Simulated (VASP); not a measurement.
Input of a VASP 6.6.1 run:

File POSCAR:

```
Ag
1.0
    0.0000000000      2.0562785400      2.0562785400
    2.0562785400      0.0000000000      2.0562785400
    2.0562785400      2.0562785400      0.0000000000
Ag
1
Direct
    0.0000000000      0.0000000000      0.0000000000
```

File INCAR.step1:

```
SYSTEM = Ag
  ALGO = Normal
  EDIFF = 1E-5
  ENCUT = 520
  GGA = PE
  ISIF = 2
  ISMEAR = -1
  LASPH = .TRUE.
  LREAL = .FALSE.
  LWAVE = .TRUE.
  NBANDS = 12
  NELM = 100
  PREC = Accurate
  SIGMA = 0.05
```

Contents of INCAR.step2:

```
SYSTEM = Ag
  AEXX = 0.25
  ALGO = Normal
  EDIFF = 1E-6
  ENCUT = 520
  GGA = PS
  ISIF = 2
  ISMEAR = -1
  ISTART = 1
  LASPH = .TRUE.
  LCHARG = .TRUE.
  LELF = .TRUE.
  LHFCALC = .TRUE.
  LREAL = .FALSE.
  LVHAR = .TRUE.
  LWAVE = .FALSE.
  NBANDS = 12
  NELM = 100
  PREC = Accurate
  PRECFOCK = Normal
  SIGMA = 0.05
```

File KPOINTS:

```
k-points
0
G
  6 6 6
  0 0 0
```

Potentials or basis: VASP PAW PBE potentials, release 64 (Ag).

The run is started by

```sh
$ cat potpaw_PBE.64/Ag/POTCAR > POTCAR
$ cp INCAR.step1 INCAR
$ mpirun -np 1 vasp_std > vasp.out
$ cp INCAR.step2 INCAR
$ mpirun -np 1 vasp_std > vasp.out
```

(1) Predict the band gap on the k mesh.

(2) Estimate the pressure.

## Answers

(1) zero (an odd number of electrons rules out a gap without spin polarisation).

(2) -2.6 GPa.

Caveat: the k points lie up to 0.44 Å⁻¹ apart, too coarse for converged energies and pressures of a metal; the PAW data sets were made with another functional, which shifts forces and pressure a little.

Time and hardware: the VASP run behind this needed 10 min of wall time on one MPI rank of Intel Xeon Platinum 8488C (Sapphire Rapids). The host was shared with other jobs, which can slow a run.
